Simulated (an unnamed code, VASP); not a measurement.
**Ni in VASP and in the unnamed code**

```
Ni
1.0
     2.25884    0.00000    0.00000
     0.00000    2.25884    0.00000
     0.00000    0.00000    2.25884
Ni
1
Direct
  0.00000 0.00000 0.00000
```

Alike in both runs: task single point; functional LDA; k mesh 14 × 14 × 14; occupations fermi-dirac, width 0.1 eV; non-collinear spin, spin-orbit coupling.

```csv
,VASP,unnamed code
version,VASP 6.6.1,unnamed code
potentials or method,"VASP PAW LDA potentials, release 64 (Ni), cutoff 600 eV","plane waves (420 eV) with PAW, fully relativistic with spin-orbit coupling"
valence electrons in the cell,10,18
```

```csv
,VASP,unnamed code,unnamed code less VASP
net moment per atom (μB),0.00,0.00,0.000
```

LDA's correlation is that of Perdew and Zunger in VASP and of Perdew and Wang (1992) in the unnamed code. VASP's potentials hold 10 valence electrons a cell and the unnamed code's 18, so a difference there can come from the potentials and not from the codes.

Cost of the runs:

- unnamed code: 5.5 s of wall time on 2 threads of an Arm Neoverse V1, started by `dft run input.yaml --threads 2 --pin off --max-ram 5120MiB --backend cpu --events-out ev --progress --plain --runs-dir out`.

Each run was timed once on a shared host, so it is rough. A time includes anything else that the run computed. The unnamed code was a development build. These times show the scale of the cost.
